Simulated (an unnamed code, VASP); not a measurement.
**One calculation of ScAl, two programs**

```
Sc Al
1.0
     0.00000    2.83085    2.83085
     2.83085    0.00000    2.83085
     2.83085    2.83085    0.00000
Sc Al
1 1
Direct
  0.00000 0.00000 0.00000
  0.50000 0.50000 0.50000
```

Change from the starting cell: species swapped into the TePb type (Fm-3m, No. 225).

Alike in both runs: task single point; functional PBE; k mesh 6 × 6 × 6; occupations gaussian, width 0.1 eV; collinear spin.

|  | VASP | unnamed code |
| --- | --- | --- |
| version | VASP 6.6.1 | unnamed code |
| potentials or method | VASP PAW PBE potentials, release 64 (Sc_sv, Al) | scalar-relativistic, plane waves, PAW |
| plane-wave cutoff (eV) | 500 | 420 |
| valence electrons in the cell | 14 | 14 |

```tsv
	VASP	unnamed code	unnamed code less VASP
gap on the k mesh at the Fermi level (eV)	none	none	-
pressure (GPa)	0.0	0.0	-0.05
net moment per atom (μB)	0.00	0.00	-0.002
```

A gap of «none» marks a metal or a gap that the smearing closes. With one functional, cell and mesh, what is left measures potentials, basis and numerics. The unnamed code's warnings: seeded moment not kept.

How long it took:

|  | VASP | unnamed code |
| --- | --- | --- |
| wall time | not given | 2.2 s |
| run on | 1 core | 1 thread |
| processor | Intel Xeon (Emerald Rapids) | Arm Neoverse V2 |
| launch command | `mpirun -np 1 vasp_std > vasp.out` | `dft run input.yaml --threads 1 --pin off --max-ram 2560MiB --backend cpu --events-out ev --progress --plain --runs-dir out` |

Each time is that of a single run on a shared host, so it is rough. A time includes anything else that the run computed. The unnamed code was a development build. These times show the scale of the cost.
